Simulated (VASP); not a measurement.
Input of a VASP 6.6.1 run:

File INCAR:

```
  PREC = Accurate
  ENCUT = 500
  EDIFF = 1E-6
  ISMEAR = 0
  SIGMA = 0.02
  LREAL = F
  LASPH = T
  NELM = 120
  ALGO = Normal
  ISIF = 2
  LWAVE = F
  LCHARG = F
  GGA = PE
  NBANDS = 11
  GGA_COMPAT = F
```

File KPOINTS:

```
regular mesh
0
Gamma
  8 8 8
```

File POSCAR:

```
AlAs
1.0
    0.0000000000      2.8643862713      2.8643862713
    2.8643862713      0.0000000000      2.8643862713
    2.8643862713      2.8643862713      0.0000000000
Al As
1 1
Direct
    0.0000000000      0.0000000000      0.0000000000
    0.2500000000      0.2500000000      0.2500000000
```

Potentials or basis: VASP PAW PBE potentials, release 64 (Al, As).

The run is started by

```console
$ cat potpaw_PBE.64/Al/POTCAR potpaw_PBE.64/As/POTCAR > POTCAR
$ mpirun -np 1 vasp_std > vasp.out
```

Problem. Predict the pressure.

Solution. 0.1 GPa.

Problem. What does it give for the band gap on the k mesh?

Solution. 1.50 eV (least direct gap 1.78 eV).

A k mesh can miss the band edges. PBE gaps usually lie below the measured ones, often by a third to a half.

Timing: the PBE single point behind this (2 atoms in its input) took 12 s on one MPI rank of Intel Xeon Platinum 8259CL (Skylake/Cascade Lake). The host was shared with other jobs, which can slow a run.
